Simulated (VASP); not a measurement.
# Si (a cell with a defect) in VASP: single point with PBEsol

Aim: the single point of Si (a cell with a defect) with PBEsol.

Program: VASP 6.6.1. These are calculated values, not measurements. Logs are shortened: lines on timing, memory, paths and dates and some standing lists are left out, and cuts for length are marked.

**1. The cell of the first run**

The cell holds a defect, 17 atoms: a = 7.679 Å, b = 7.679 Å, c = 7.679 Å, α = 60.00°, β = 60.00°, γ = 60.00°.

**2. Single point, PBEsol**

INCAR

```
SYSTEM = Si
PREC     = Accurate       ! precision mode
ENCUT    = 400            ! plane-wave cutoff, eV
EDIFF    = 1E-6           ! SCF threshold, eV
ISMEAR   = 0              ! smearing method
SIGMA    = 0.05           ! smearing width, eV
LREAL    = .FALSE.        ! projectors in reciprocal space
LASPH    = .TRUE.         ! aspherical terms in the spheres
NELM     = 120            ! most SCF steps
ALGO     = Normal         ! electronic algorithm
ISIF     = 2              ! what is computed and relaxed
LWAVE    = .FALSE.        ! write WAVECAR
LCHARG   = .FALSE.        ! write CHGCAR
GGA      = PS             ! functional
NBANDS   = 48             ! bands
GGA_COMPAT= .FALSE.
```

KPOINTS

```
regular mesh
0
G
  2 2 2
  0 0 0
```

POSCAR

```
Si
1.0
    0.0000000000      5.4300000000      5.4300000000
    5.4300000000      0.0000000000      5.4300000000
    5.4300000000      5.4300000000      0.0000000000
Si
17
Direct
   -0.0007764273     -0.0063359116     -0.0040108656
    0.1130740331      0.1333454880      0.1207937385
   -0.0027584715      0.0029741252      0.4974787293
    0.1224332413      0.1257037753      0.6232271639
   -0.0008267956      0.5116790976     -0.0041140884
    0.1296941989      0.6218174033      0.1270748619
    0.0016871087      0.4997887661      0.4991976059
    0.1223360037      0.6292945672      0.6231212707
    0.4819376611      0.0183159300     -0.0181197974
    0.6221331492      0.1030898711      0.1239180479
    0.4951526703     -0.0072953959      0.5010219153
    0.6206591160      0.1336182320      0.6126458564
    0.5036289134      0.4969412523      0.0027664825
    0.6220876611      0.6512508287      0.1238591160
    0.4950610497      0.5116676796      0.5009593923
    0.6295328729      0.6209816759      0.6289023020
    0.7292734807      0.2702499079      0.2304961326
```

Potentials or basis: VASP PAW PBE potentials, release 64 (Si).

On the command line:

```bash
$ cat potpaw_PBE.64/Si/POTCAR > POTCAR
$ mpirun -np 1 vasp_std > vasp.out
```

OUTCAR:

```text
SYSTEM = Si
   PREC = Accurate
   ENCUT = 400
   EDIFF = 1E-6
   ISMEAR = 0
   LREAL = .FALSE.
   LASPH = .TRUE.
   NELM = 120
   ISIF = 2
   GGA = PS

 ion  position               nearest neighbor table
   1  0.999  0.994  0.996-   6 2.33   4 2.34  10 2.37   2 2.37  17 2.78
   2  0.113  0.133  0.121-   9 2.32   3 2.36   5 2.37   1 2.37  17 2.41
   3  0.997  0.003  0.497-   4 2.34   8 2.34  12 2.36   2 2.36  17 2.90
   4  0.122  0.126  0.623-  11 2.34   1 2.34   3 2.34   7 2.35
   5  0.999  0.512  0.996-   6 2.33   8 2.34  14 2.37   2 2.37  17 2.78
   6  0.130  0.622  0.127-   1 2.33   5 2.33   7 2.33  13 2.34
   7  0.002  0.500  0.499-   6 2.33  16 2.33   8 2.35   4 2.35
   8  0.122  0.629  0.623-  15 2.34   5 2.34   3 2.34   7 2.35
   9  0.482  0.018  0.982-  10 2.31  14 2.31   2 2.32  12 2.32
  10  0.622  0.103  0.124-   9 2.31  11 2.37   1 2.37  17 2.40  13 2.47
  11  0.495  0.993  0.501-  16 2.33   4 2.34  10 2.37  12 2.37  17 2.79
  12  0.621  0.134  0.613-   9 2.32   3 2.36  15 2.37  11 2.37  17 2.40
  13  0.504  0.497  0.003-  16 2.34   6 2.34  17 2.46  10 2.47  14 2.47
  14  0.622  0.651  0.124-   9 2.31  15 2.37   5 2.37  17 2.40  13 2.47
  15  0.495  0.512  0.501-  16 2.33   8 2.34  14 2.37  12 2.37  17 2.79
  16  0.630  0.621  0.629-  11 2.33  15 2.33   7 2.33  13 2.34
  17  0.729  0.270  0.230-  12 2.40  10 2.40  14 2.40   2 2.41  13 2.46   1 2.78   5 2.78  11 2.79
                            15 2.79   3 2.90

  LATTYP: Found a face centered cubic cell.
 ALAT       =    10.8600000000

  Lattice vectors:

 A1 = (   0.0000000000,   5.4300000000,   5.4300000000)
 A2 = (   5.4300000000,   0.0000000000,   5.4300000000)
 A3 = (   5.4300000000,   5.4300000000,   0.0000000000)

Analysis of symmetry for initial positions (statically):
=====================================================================
 Subroutine PRICEL returns:
 Original cell was already a primitive cell.

 Routine SETGRP: Setting up the symmetry group for a
 face centered cubic supercell.

 Subroutine GETGRP returns: Found  1 space group operations
 (whereof  1 operations were pure point group operations)
 out of a pool of 48 trial point group operations.

The static configuration has the point symmetry C_1 .

Analysis of symmetry for dynamics (positions and initial velocities):
=====================================================================
 Subroutine PRICEL returns:
 Original cell was already a primitive cell.

[... 125 lines left out ...]
   NFREE  =      0    steps in history (QN), initial steepest desc. (CG)
   ISIF   =      2    stress and relaxation
   ISYM   =      2    0-nonsym 1-usesym 2-fastsym
   POTIM  = 0.5000    time-step for ionic-motion
   TEBEG  =    0.0;   TEEND  =   0.0 temperature during run
   PSTRESS=    0.0 pullay stress
   NELECT =      68.0000    total number of electrons
   NUPDOWN=      -1.0000    fix difference up-down
   EMIN   =  10.00;   EMAX   =-10.00  energy-range for DOS
   EFERMI =   0.00;   METHOD = LEGACY
   ISMEAR =     0;   SIGMA  =   0.05  broadening in eV -4-tet -1-fermi 0-gaus
   EFERMI_NEDOS =   21; number of points for ismear=-14 and -15
   IALGO  =     38    algorithm
   IMIX   =      4    mixing-type and parameters
     AMIX     =   0.40;   BMIX     =  1.00
     AMIX_MAG =   1.60;   BMIX_MAG =  1.00
  volume/ion in A,a.u.               =      18.84       127.11
  Fermi-wavevector in a.u.,A,eV,Ry     =   0.976715  1.845724 12.979587  0.953973
  Thomas-Fermi vector in A             =   2.107356
   LORBIT       =      0    0 simple, 1 ext, 2 COOP (PROOUT), +10 PAW based schemes
   GGA     = PS    functional components
   LHFCALC =     F    Hartree Fock is set to
   AEXX    =    0.0000 exact exchange contribution
   IVDW    =     0    specifies the selected vdW correction
   LEPSILON=     F    determine dielectric tensor
   LRPA    =     F    only Hartree local field effects (RPA)
 non-spin polarized calculation
 Gauss-broadening in eV      SIGMA  =   0.05
  energy-cutoff  :      400.00
  volume of cell :      320.21
 maximum number of plane-waves:      5817
   NGX = 25   NGY = 25   NGZ = 25

 number of electron      68.0000002 magnetization

 Free energy of the ion-electron system (eV)
  ---------------------------------------------------
  ext. energy  EPLUGINS =         0.00000000
  ---------------------------------------------------
  free energy    TOTEN  =       -93.83654121 eV

  energy without entropy =      -93.82778770  energy(sigma->0) =      -93.83216446

 E-fermi :   6.7559     XC(G=0):  -9.8097

 val. band max:        6.7486118525   @ k =   0.0000   0.0000   0.0000
 cond. band min:       6.7850688387   @ k =   0.5000   0.5000   0.0000
 fundamental gap:      0.0364569862
 Fermi energy:         6.7559182637

 k-point     1 :       0.0000    0.0000    0.0000
  band No.  band energies     occupation
      1      -6.3894      2.00000
      2      -3.8601      2.00000
      3      -3.7157      2.00000
      4      -3.6558      2.00000
      5      -3.6372      2.00000
      6      -2.8722      2.00000
[... 381 lines left out ...]
     45      10.1027      0.00000
     46      10.1195      0.00000
 [bands above 46 left out]

------------------------ aborting loop because EDIFF is reached ----------------------------------------

  FORCE on cell =-STRESS in cart. coord.  units (eV):
  Direction    XX          YY          ZZ          XY          YZ          ZX
  --------------------------------------------------------------------------------------
  -------------------------------------------------------------------------------------
  Total        6.3805982      7.2391688      6.3804523      0.0362234     -0.0294903     -0.7985721
  in kB       31.9258521     36.2217809     31.9251220      0.1812467     -0.1475570     -3.9957217
  external PRESSURE =      33.3575850 kB  Pullay stress =       0.0000000 kB

 VOLUME and BASIS-vectors are now :
 -----------------------------------------------------------------------------
  energy-cutoff  :      400.00
  volume of cell :      320.21
      direct lattice vectors                 reciprocal lattice vectors
     0.000000000  5.430000000  5.430000000    -0.092081031  0.092081031  0.092081031
     5.430000000  0.000000000  5.430000000     0.092081031 -0.092081031  0.092081031
     5.430000000  5.430000000  0.000000000     0.092081031  0.092081031 -0.092081031

 POSITION                                       TOTAL-FORCE (eV/Angst)
 -----------------------------------------------------------------------------------
     10.80382     10.83400     10.82138        -0.047468      0.063826      0.086779
      1.37998      1.26990      1.33806        -0.129347      0.058458      0.130064
      2.71746      8.11633      5.43117        -0.003891      0.041185      0.001673
      4.06669      4.04894      1.34738        -0.017526     -0.044306     -0.015455
      8.18608     10.83317      8.20393        -0.086021      0.063968      0.046401
      4.06649      1.39426      4.08071        -0.012191     -0.017832      0.011265
[... 9 lines left out ...]
      6.78687      6.83330      6.79029         0.017276     -0.024022     -0.018471
      2.71905      5.21155      5.42741        -0.024696      0.145233      0.030144
 -----------------------------------------------------------------------------------
    total drift:                               -0.000016      0.000063     -0.000008

  FREE ENERGIE OF THE ION-ELECTRON SYSTEM (eV)
  ---------------------------------------------------
  free  energy   TOTEN  =       -93.8365412141 eV

  energy  without entropy=      -93.8277877020  energy(sigma->0) =      -93.83216446
```

OSZICAR:

```text
N       E                     dE             d eps       ncg     rms          rms(c)
DAV:   1     0.132863361548E+03    0.13286E+03   -0.22408E+04   768   0.947E+02
DAV:   2    -0.832481897719E+02   -0.21611E+03   -0.20576E+03   952   0.158E+02
DAV:   3    -0.955149584061E+02   -0.12267E+02   -0.12005E+02   984   0.342E+01
DAV:   4    -0.957471225071E+02   -0.23216E+00   -0.23132E+00   944   0.590E+00
DAV:   5    -0.957527878593E+02   -0.56654E-02   -0.56610E-02   952   0.846E-01    0.149E+01
DAV:   6    -0.943844444344E+02    0.13683E+01   -0.99997E-01   888   0.293E+00    0.890E+00
DAV:   7    -0.938351726322E+02    0.54927E+00   -0.12869E+00   888   0.324E+00    0.843E-01
DAV:   8    -0.938364912501E+02   -0.13186E-02   -0.65864E-02   896   0.943E-01    0.438E-01
DAV:   9    -0.938362651777E+02    0.22607E-03   -0.50658E-03   928   0.241E-01    0.199E-01
DAV:  10    -0.938364845639E+02   -0.21939E-03   -0.69754E-04   896   0.857E-02    0.838E-02
DAV:  11    -0.938365359066E+02   -0.51343E-04   -0.10153E-04   920   0.381E-02    0.274E-02
DAV:  12    -0.938365406649E+02   -0.47584E-05   -0.87986E-06   936   0.113E-02    0.743E-03
DAV:  13    -0.938365412141E+02   -0.54922E-06   -0.18650E-06   584   0.482E-03
   1 F= -.93836541E+02 E0= -.93832164E+02  d E =-.875351E-02
```

Wall time 1.9 min (1 thread of Intel Xeon 8481C, shared host); peak memory 0.34 GiB.

Results:

```
Free energy            : -93.8365 eV
Pressure               : 3.3 GPa
Largest force          : 0.337 eV/Å
Band gap on the k mesh : zero (bands 34 and 35 overlap by 0.30 eV)
```

Forces on the atoms (eV/Å):
```
Si  -0.047  0.064  0.087
Si  -0.129  0.058  0.130
Si  -0.004  0.041  0.002
Si  -0.018 -0.044 -0.015
Si  -0.086  0.064  0.046
Si  -0.012 -0.018  0.011
Si   0.012  0.108 -0.012
Si   0.016 -0.043  0.018
Si  -0.005  0.003  0.002
Si   0.145 -0.120  0.161
Si   0.078  0.053 -0.042
Si   0.171  0.114 -0.170
Si   0.009 -0.337 -0.006
Si  -0.163 -0.120 -0.146
Si   0.041  0.054 -0.077
Si   0.017 -0.024 -0.018
Si  -0.025  0.145  0.030
```

Stress tensor (GPa, compression positive):
```
 3.19  0.02 -0.40
 0.02  3.62 -0.01
-0.40 -0.01  3.19
```

Caveat: the k points lie up to 0.50 Å⁻¹ apart; the PAW data sets were made with another functional, which shifts forces and pressure a little.

The gap in the log of VASP goes by the Fermi energy; the results here count the filled bands.